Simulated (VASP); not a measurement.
Here is a VASP 6.6.1 calculation.

Contents of INCAR:

```
SYSTEM = AlNi2
ALGO = Normal ; EDIFF = 1E-6
ENCUT = 600 ; GGA = PE
GGA_COMPAT = .False. ; ISIF = 2
ISMEAR = 0 ; ISPIN = 2
LASPH = .True. ; LCHARG = .False.
LMAXMIX = 4 ; LORBIT = 11
LREAL = .False. ; LWAVE = .False.
MAGMOM = 0 0 2 2 2 2 ; NBANDS = 36
NELM = 200 ; PREC = Accurate
SIGMA = 0.1
```

The input KPOINTS:

```
k-points
0
Gamma
  6 6 2
  0 0 0
```

Contents of POSCAR:

```
AlNi2
1.0
    2.5730332300      0.0000000000      0.0000000000
   -1.2865166100      2.2283121400      0.0000000000
    0.0000000000      0.0000000000     12.4587361000
Al Ni
2 4
Direct
    0.6666666700      0.3333333300      0.8333333300
    0.6666666700      0.3333333300      0.1666666700
    0.3333333300      0.6666666700      0.6666666700
    0.3333333300      0.6666666700      0.0000000000
    0.3333333300      0.6666666700      0.3333333300
    0.6666666700      0.3333333300      0.5000000000
```

Potentials or basis: VASP PAW PBE potentials, release 64 (Al, Ni).

Run with:

```console
$ cat potpaw_PBE.64/Al/POTCAR potpaw_PBE.64/Ni/POTCAR > POTCAR
$ mpirun -np 1 vasp_std > vasp.out
```

Problem. What does it give for the net moment?

Solution. 1.03 μB per cell.

Problem. What does it give for the largest force?

Solution. 0.248 eV/Å.

Problem. Predict the pressure.

Solution. 0.7 GPa.

Problem. Predict the site moments.

Solution. Al +0.00; Ni +0.28, +0.01, +0.50 (each value once) μB.

Stress tensor (GPa, compression positive):
```
  7.60   0.00   0.00
  0.00   7.60   0.00
  0.00   0.00 -12.97
```

Caveat: the k points lie up to 0.47 Å⁻¹ apart.

The PBE single point behind this (6 atoms in its input) took 5.4 min of wall time on one MPI rank of Intel Xeon (Emerald Rapids). The host was shared with other jobs.
